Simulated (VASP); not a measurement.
ErTe, 2 atoms in the cell. The structure is cubic, space group Fm-3m (No. 225). The conventional cell has a = 6.063 Å, b = 6.063 Å, c = 6.063 Å, α = 90.00°, β = 90.00°, γ = 90.00°. Er (site symmetry m-3m) has 6 Te at 3.03 Å within 4.0 Å. Te (site symmetry m-3m) has 6 Er at 3.03 Å within 4.0 Å. 

* Program: VASP 6.6.1
* Task: single point
* Functional: PBEsol
* Potentials or basis: VASP PAW PBE potentials, release 64 (Er, Te)
* Cutoff: 600 eV
* k mesh: 5 × 5 × 5
* Occupations: gaussian, width 0.05 eV
* Spin: collinear spin, ferromagnetic start
* Starting moments: [2.59, -0.01] μB
* Dipole correction: no
* Further INCAR settings: ALGO = Normal; EDIFF = 1e-06; NBANDS = 25

Potentials or basis: VASP PAW PBE potentials, release 64 (Er, Te).

Run with:

```console
$ cat potpaw_PBE.64/Er/POTCAR potpaw_PBE.64/Te/POTCAR > POTCAR
$ mpirun -np 1 vasp_std > vasp.out
```

Hardware: 1 thread of Intel Xeon 8481C, on a shared host.

**Question.** Estimate the wall time of this run.

**Answer.** Wall time 55 s on 1 thread of Intel Xeon 8481C (shared host), peak memory 0.26 GiB. Counts: scf iterations 22, k points 10.
